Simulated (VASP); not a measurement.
Wanted: the native input for a VASP 6.6.1 run.

```yaml
Task: single point
Functional: PBEsol
Potentials_or_basis: VASP PAW PBE potentials, release 64 (Pb_d)
Cutoff: 520 eV
k_mesh: 17 × 17 × 1
Occupations: gaussian, width 0.1 eV
Spin: no spin polarisation
Dipole_correction: yes
Further_INCAR_settings: ALGO = Normal; EDIFF = 1e-06; NBANDS = 43
```

The structure of Pb lies in POSCAR:

```
Pb
1.0
    3.4928246600      0.0000000000      0.0000000000
    0.0000000000      3.4928246600      0.0000000000
    0.0000000000      0.0000000000     26.8792002685
Pb
5
Direct
    0.5000000000      0.5000000000      0.3162296465
    0.0000000000      0.0000000000      0.4081148285
    0.5000000000      0.5000000000      0.5024142390
    0.0000000000      0.0000000000      0.5968281089
    0.5000000000      0.5000000000      0.6808916732
```

One way to write it, as run:

INCAR

```
SYSTEM = Pb
PREC     = Accurate       ! precision mode
ENCUT    = 520            ! plane-wave cutoff, eV
EDIFF    = 1E-6           ! SCF threshold, eV
ISMEAR   = 0              ! smearing method
SIGMA    = 0.1            ! smearing width, eV
LREAL    = .False.        ! projectors in reciprocal space
LASPH    = .True.         ! aspherical terms in the spheres
NELM     = 100            ! most SCF steps
ALGO     = Normal         ! electronic algorithm
ISIF     = 2              ! what is computed and relaxed
LWAVE    = .False.        ! write WAVECAR
LCHARG   = .False.        ! write CHGCAR
LDIPOL   = .True.       
IDIPOL   = 3            
DIPOL    = 0.5 0.5 0.501
GGA      = PS             ! functional
NBANDS   = 43             ! bands
```

KPOINTS

```
regular mesh
0
Gamma
  17 17 1
  0 0 0
```

Potentials or basis: VASP PAW PBE potentials, release 64 (Pb_d).

Launch:

```bash
$ cat potpaw_PBE.64/Pb_d/POTCAR > POTCAR
$ mpirun -np 1 vasp_std > vasp.out
```

It gave:

| Property | Result |
| --- | --- |
| Largest force | 0.253 eV/Å |
| Band gap on the k mesh | zero (bands 35 and 36 overlap by 3.53 eV) |

Caveat: the PAW data sets were made with another functional, which shifts forces and pressure a little; spin-orbit coupling is left out, which moves the levels of the heavy elements.

It took 13 min on 1 thread of Intel(R) Xeon(R) Platinum 8488C (Sapphire Rapids), on a shared host, peak memory 0.66 GiB.
